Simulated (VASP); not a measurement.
# BP (P6_3/mmc) in VASP: a series of runs

BP is run at these levels: LDA, PBEsol; tasks: G0W0 quasiparticle levels.

Everything below comes from runs of VASP 6.6.1. Logs are shortened: lines on timing, memory, paths and dates and some standing lists are left out, and cuts for length are marked.

## (1) The cell of the first run

Symmetry: P6_3/mmc, No. 194, hexagonal system. Conventional cell: a = 3.204 Å, b = 3.204 Å, c = 8.467 Å, α = 90.00°, β = 90.00°, γ = 120.00°. B (site symmetry -6m2) has 3 P at 1.85 Å within 2.5 Å. P (site symmetry -6m2) has 3 B at 1.85 Å within 2.5 Å.

## (2) G0W0 quasiparticle levels, LDA

POSCAR

```
BP
1.0
    3.2039354990      0.0000000000      0.0000000000
   -1.6019677495      2.7746895342      0.0000000000
    0.0000000000      0.0000000000      8.4666280158
B P
2 2
Direct
    0.3333333333      0.6666666667      0.2500000000
    0.6666666667      0.3333333333      0.7500000000
    0.6666666667      0.3333333333      0.2500000000
    0.3333333333      0.6666666667      0.7500000000
```

INCAR.step1

```
SYSTEM = BP
PREC = Accurate
ENCUT = 500
EDIFF = 1E-8
ISMEAR = 0
SIGMA = 0.01
LREAL = .False.
LASPH = .True.
NELM = 80
ALGO = Normal
LWAVE = .True.
LCHARG = .False.
```

INCAR.step2

```
SYSTEM = BP
PREC = Accurate
ENCUT = 500
EDIFF = 1E-8
ISMEAR = 0
SIGMA = 0.01
LREAL = .False.
LASPH = .True.
NELM = 1
ALGO = Exact
LWAVE = .True.
LCHARG = .False.
NBANDS = 38
LOPTICS = .True.
ISTART = 1
```

INCAR.step3

```
SYSTEM = BP
PREC = Accurate
ENCUT = 500
EDIFF = 1E-8
ISMEAR = 0
SIGMA = 0.01
LREAL = .False.
LASPH = .True.
ALGO = EVGW0
LWAVE = .False.
LCHARG = .False.
NELMGW = 1
NBANDS = 38
ENCUTGW = 100.0
NOMEGA = 48
PRECFOCK = Fast
ISTART = 1
NBANDSGW = 16
```

KPOINTS

```
Automatic mesh
0
Gamma
  3 3 2
  0 0 0
```

Potentials or basis: VASP PAW LDA potentials, release 64 (B_GW, P_GW).

The run is started by

```sh
cat potpaw_LDA.64/B_GW/POTCAR potpaw_LDA.64/P_GW/POTCAR > POTCAR
cp INCAR.step1 INCAR
mpirun -np 1 vasp_std > vasp.out
cp INCAR.step2 INCAR
mpirun -np 1 vasp_std > vasp.out
cp INCAR.step3 INCAR
mpirun -np 1 vasp_std > vasp.out
```

OUTCAR:

```text
SYSTEM = BP
   PREC = Accurate
   ENCUT = 500
   EDIFF = 1E-8
   ISMEAR = 0
   LREAL = .False.
   LASPH = .True.
   NELMGW = 1
   ENCUTGW = 100.0
   PRECFOCK = Fast
   ISTART = 1

 ion  position               nearest neighbor table
   1  0.333  0.667  0.250-   3 1.85   3 1.85   3 1.85
   2  0.667  0.333  0.750-   4 1.85   4 1.85   4 1.85
   3  0.667  0.333  0.250-   1 1.85   1 1.85   1 1.85
   4  0.333  0.667  0.750-   2 1.85   2 1.85   2 1.85

  LATTYP: Found a hexagonal cell.
 ALAT       =     3.2039354990
 C/A-ratio  =     2.6425713060

  Lattice vectors:

 A1 = (   3.2039354990,   0.0000000000,   0.0000000000)
 A2 = (  -1.6019677495,   2.7746895342,   0.0000000000)
 A3 = (   0.0000000000,   0.0000000000,   8.4666280158)

Analysis of symmetry for initial positions (statically):
=====================================================================
 Subroutine PRICEL returns:
 Original cell was already a primitive cell.

 Routine SETGRP: Setting up the symmetry group for a
 hexagonal supercell.

 Subroutine GETGRP returns: Found 24 space group operations
 (whereof 12 operations were pure point group operations)
 out of a pool of 24 trial point group operations.

The static configuration has the point symmetry D_3d.
 The point group associated with its full space group is D_6h.

Analysis of symmetry for dynamics (positions and initial velocities):
=====================================================================
 Subroutine PRICEL returns:
 Original cell was already a primitive cell.

 Routine SETGRP: Setting up the symmetry group for a
 hexagonal supercell.

 Subroutine GETGRP returns: Found 24 space group operations
 (whereof 12 operations were pure point group operations)
 out of a pool of 24 trial point group operations.

The dynamic configuration has the point symmetry D_3d.
 The point group associated with its full space group is D_6h.

 Subroutine INISYM returns: Found 24 space group operations
 (whereof 12 operations are pure point group operations),
 and found     1 'primitive' translations

----------------------------------------------------------------------------------------

                                     Primitive cell

  volume of cell :      75.2677

  direct lattice vectors                    reciprocal lattice vectors
     3.203935499  0.000000000  0.000000000     0.312116146  0.180200341  0.000000000
    -1.601967749  2.774689534  0.000000000     0.000000000  0.360400682  0.000000000
     0.000000000  0.000000000  8.466628016     0.000000000  0.000000000  0.118110775

  length of vectors
     3.203935499  3.203935499  8.466628016     0.360400682  0.360400682  0.118110775

  position of ions in fractional coordinates (direct lattice)
     0.333333333  0.666666667  0.250000000
     0.666666667  0.333333333  0.750000000
     0.666666667  0.333333333  0.250000000
     0.333333333  0.666666667  0.750000000

  ion indices of the primitive-cell ions
   primitive index   ion index
                 1           1
                 2           2
                 3           3
                 4           4

----------------------------------------------------------------------------------------

 KPOINTS: Automatic mesh

Automatic generation of k-mesh.
 Grid dimensions read from file:
 generate k-points for:    3    3    2

 Generating k-lattice:

  Cartesian coordinates                     Fractional coordinates (reciprocal lattice)
     0.104038715  0.060066780  0.000000000     0.333333333  0.000000000  0.000000000
     0.000000000  0.120133561  0.000000000     0.000000000  0.333333333  0.000000000
     0.000000000  0.000000000  0.059055388     0.000000000  0.000000000  0.500000000

  Length of vectors
     0.120133561  0.120133561  0.059055388

  Shift w.r.t. Gamma in fractional coordinates (k-lattice)
     0.000000000  0.000000000  0.000000000

 Subroutine IBZKPT returns following result:
 ===========================================

 Found      6 irreducible k-points:

 Following reciprocal coordinates:
            Coordinates               Weight
  0.000000  0.000000  0.000000      1.000000
  0.333333  0.000000  0.000000      6.000000
  0.333333  0.333333  0.000000      2.000000
  0.000000  0.000000  0.500000      1.000000
  0.333333  0.000000  0.500000      6.000000
  0.333333  0.333333  0.500000      2.000000
   k-points           NKPTS =      6   k-points in BZ     NKDIM =     18   number of bands    NBANDS=     38
   number of dos      NEDOS =    301   number of ions     NIONS =      4
   total plane-waves  NPLWV =  36864
   dimension x,y,z NGX =    24 NGY =   24 NGZ =   64
   dimension x,y,z NGXF=    48 NGYF=   48 NGZF=  128
   ions per type =               2   2
   NGX,Y,Z   is equivalent  to a cutoff of  12.45, 12.45, 12.57 a.u.
   NGXF,Y,Z  is equivalent  to a cutoff of  24.91, 24.91, 25.13 a.u.
 SYSTEM =  BP
   PREC   = accura    normal or accurate (medium, high low for compatibility)
   ISTART =      1    job   : 0-new  1-cont  2-samecut
   ICHARG =      0    charge: 1-file 2-atom 10-const
   ISPIN  =      1    spin polarized calculation?
   LNONCOLLINEAR =      F non collinear calculations
   LSORBIT =      F    spin-orbit coupling
   LASPH  =      T    aspherical Exc in radial PAW
   ENCUT  =  500.0 eV  36.75 Ry    6.06 a.u.   5.84  5.84 15.44*2*pi/ulx,y,z
   NELM   =     60;   NELMIN=  2; NELMDL=  0     # of ELM steps
   EDIFF  = 0.1E-07   stopping-criterion for ELM
   LREAL  =      F    real-space projection
   EDIFFG = 0.1E-06   stopping-criterion for IOM
   NSW    =      0    number of steps for IOM
   IBRION =     -1    ionic relax: 0-MD 1-quasi-New 2-CG
   NFREE  =      0    steps in history (QN), initial steepest desc. (CG)
   ISIF   =      0    stress and relaxation
   ISYM   =      3    0-nonsym 1-usesym 2-fastsym
   POTIM  = 0.5000    time-step for ionic-motion
   TEBEG  =    0.0;   TEEND  =   0.0 temperature during run
   PSTRESS=    0.0 pullay stress
   NELECT =      16.0000    total number of electrons
   NUPDOWN=      -1.0000    fix difference up-down
   EMIN   =  10.00;   EMAX   =-10.00  energy-range for DOS
   EFERMI =   0.00;   METHOD = LEGACY
   ISMEAR =     0;   SIGMA  =   0.01  broadening in eV -4-tet -1-fermi 0-gaus
   EFERMI_NEDOS =   21; number of points for ismear=-14 and -15
   IALGO  =     38    algorithm
   IMIX   =      4    mixing-type and parameters
     AMIX     =   0.40;   BMIX     =  1.00
     AMIX_MAG =   1.60;   BMIX_MAG =  1.00
  volume/ion in A,a.u.               =      18.82       126.98
  Fermi-wavevector in a.u.,A,eV,Ry     =   0.977039  1.846336 12.988195  0.954605
  Thomas-Fermi vector in A             =   2.107705
   LORBIT       =      0    0 simple, 1 ext, 2 COOP (PROOUT), +10 PAW based schemes
   GGA     = CA    functional components
   LHFCALC =     T    Hartree Fock is set to
   PRECFOCK=fast      Normal, Fast or Accurate (Low or Medium for compatibility)
   ENCUT4O =  -1.0   cutoff for four orbital integrals eV
   NKREDX  =     1    reduce k-point grid by
   NKREDY  =     1    reduce k-point grid by
   NKREDZ  =     1    reduce k-point grid by
   AEXX    =    1.0000 exact exchange contribution
   HFSCREEN=    0.0000 screening length (either q_TF or 0.3 A-1)
   HFSCREENC=   0.0000 screening length for correlation (either q_TF or 0.3 A-1)
   ENCUTFOCK=  -1.0 apply spherical cutoff to Coloumb kernel
   IVDW    =     0    specifies the selected vdW correction
   LEPSILON=     F    determine dielectric tensor
   LRPA    =     F    only Hartree local field effects (RPA)
   LRPAFORCE           =     F    calculate RPA forces
   ENCUTGW             = 100.0    cutoff for response function in eV
   ENCUTGWSOFT         =  80.0    soft cutoff for Coulomb kernel in GW response function in eV
   ENCUTLF             =  -1.0    cutoff for local field effects
   NELMGW              =     1    number of iterations in solving QP/BSE equation
   NELMHF              =     1    number of iterations in the inner HF iteration
   NKREDLFX            =     1    NKREDLFY  =   1   NKREDLFZ  =   1
 non-spin polarized calculation
 Gauss-broadening in eV      SIGMA  =   0.01
  energy-cutoff  :      500.00
  volume of cell :       75.27
 maximum number of plane-waves:      1920
 NGX is ok and might be reduce to    24
  NGX = 14; NGY = 14; NGZ = 36
   NGX = 11   NGY = 11   NGZ = 31
 maximum number of plane-waves:       187
 NGX is ok and might be reduce to    10

 QP shifts <psi_nk| G(iteration)W_0 |psi_nk>: iteration 1
 for sc-GW calculations column KS-energies equals QP-energies in previous step
 and V_xc(KS)=  KS-energies - (<T + V_ion + V_H > + <T+V_H+V_ion>^1  + <V_x>^1)

 k-point   1 :       0.0000    0.0000    0.0000
  band No.  KS-energies  QP-energies   sigma(KS)   V_xc(KS)     V^pw_x(r,r')   Z            occupation Imag(sigma)

      1     -11.5108     -11.4648     -12.2088     -12.2868     -20.1551       0.5910       2.0000       1.5406
      2     -11.3774     -11.3406     -12.3660     -12.4276     -20.2332       0.5978       2.0000       1.4535
      3      -2.6169      -2.4091      -9.5565      -9.8691     -13.7491       0.6646       2.0000       0.6875
      4      -1.3440      -1.1698     -10.7075     -10.9652     -14.1212       0.6757       2.0000       0.2648
      5       0.5276       0.8392     -13.2608     -13.7044     -16.6325       0.7025       2.0000       0.2429
      6       0.5276       0.8392     -13.2608     -13.7044     -16.6325       0.7025       2.0000       0.2429
[... 8 lines left out ...]
     15       8.1665       9.1707     -10.8903     -12.3256      -5.7862       0.6997       0.0000      -0.4416
     16      10.2414      11.4136      -7.3463      -8.6404      -2.5181       0.9058       0.0000      -0.5881

 k-point   2 :       0.3333    0.0000    0.0000
  band No.  KS-energies  QP-energies   sigma(KS)   V_xc(KS)     V^pw_x(r,r')   Z            occupation Imag(sigma)

      1      -9.8860      -9.9256     -12.5497     -12.4876     -19.6370       0.6364       2.0000       1.3077
      2      -9.7700      -9.8114     -12.6781     -12.6135     -19.7026       0.6397       2.0000       1.2431
      3      -4.2643      -4.2531     -12.6836     -12.7001     -17.3030       0.6754       2.0000       0.4623
      4      -4.1840      -4.1709     -12.7734     -12.7926     -17.3489       0.6812       2.0000       0.4384
      5      -1.1059      -0.9011     -12.9776     -13.2760     -16.7004       0.6863       2.0000       0.2784
      6      -1.0636      -0.8546     -13.0226     -13.3242     -16.7244       0.6930       2.0000       0.2687
[... 8 lines left out ...]
     15      11.3049      12.3826      -6.9742      -8.1421      -2.3730       0.9227       0.0000      -0.5479
     16      11.8583      13.6562     -10.2656     -12.6573      -5.3472       0.7517       0.0000      -0.5558

 k-point   3 :       0.3333    0.3333    0.0000
  band No.  KS-energies  QP-energies   sigma(KS)   V_xc(KS)     V^pw_x(r,r')   Z            occupation Imag(sigma)

      1      -7.9960      -7.9722     -12.9508     -12.9855     -19.2192       0.6852       2.0000       1.0132
      2      -7.9960      -7.9722     -12.9508     -12.9855     -19.2192       0.6852       2.0000       1.0132
      3      -5.6267      -5.7287     -12.8349     -12.6840     -18.1940       0.6762       2.0000       0.5909
      4      -5.6267      -5.7287     -12.8349     -12.6840     -18.1940       0.6762       2.0000       0.5909
      5      -4.1881      -4.0652     -11.9449     -12.1275     -16.2559       0.6731       2.0000       0.4639
      6      -4.0961      -3.9698     -12.0561     -12.2426     -16.3372       0.6771       2.0000       0.4316
[... 34 lines left out ...]
      1      -9.8291      -9.8696     -12.6116     -12.5481     -19.6682       0.6380       2.0000       1.2749
      2      -9.8291      -9.8696     -12.6116     -12.5481     -19.6682       0.6380       2.0000       1.2749
      3      -4.2251      -4.2130     -12.7261     -12.7440     -17.3241       0.6786       2.0000       0.4503
      4      -4.2251      -4.2130     -12.7261     -12.7440     -17.3241       0.6786       2.0000       0.4503
      5      -1.0849      -0.8779     -12.9999     -13.2999     -16.7122       0.6903       2.0000       0.2731
      6      -1.0849      -0.8779     -12.9999     -13.2999     -16.7122       0.6903       2.0000       0.2731
[... 8 lines left out ...]
     15      11.8843      13.6900     -10.2812     -12.6776      -5.3503       0.7535       0.0000      -0.5618
     16      11.8843      13.6900     -10.2812     -12.6776      -5.3503       0.7535       0.0000      -0.5618

 k-point   6 :       0.3333    0.3333    0.5000
  band No.  KS-energies  QP-energies   sigma(KS)   V_xc(KS)     V^pw_x(r,r')   Z            occupation Imag(sigma)

      1      -7.9954      -7.9743     -12.9561     -12.9867     -19.2143       0.6920       2.0000       1.0133
      2      -7.9954      -7.9743     -12.9561     -12.9867     -19.2143       0.6920       2.0000       1.0133
      3      -5.6290      -5.7302     -12.8293     -12.6787     -18.2017       0.6718       2.0000       0.5923
      4      -5.6290      -5.7302     -12.8293     -12.6787     -18.2017       0.6718       2.0000       0.5923
      5      -4.1427      -4.0181     -11.9994     -12.1835     -16.2949       0.6765       2.0000       0.4480
      6      -4.1427      -4.0181     -11.9994     -12.1835     -16.2949       0.6765       2.0000       0.4480
[... 8 lines left out ...]
     15      10.7963      12.3341      -9.4291     -11.4152      -5.3024       0.7743       0.0000      -0.4214
     16      10.7963      12.3341      -9.4291     -11.4152      -5.3024       0.7743       0.0000      -0.4214
```

Run time: 3.4 min. Hardware: 1 thread of Intel Xeon 8259CL, shared host; peak memory 0.88 GiB.

What came out:

| Property | Result |
| --- | --- |
| Quasiparticle gap | 1.21 eV |
| Least direct quasiparticle gap | 1.21 eV |
| Band gap of the starting levels on the mesh | 0.73 eV |
| Least direct gap of the starting levels on the mesh | 0.73 eV |

Caveat: the k points lie up to 0.75 Å⁻¹ apart; bands, screening cutoff and mesh are small and nothing is extrapolated, so the quasiparticle values aren't converged.

[end of part 1 of 2]
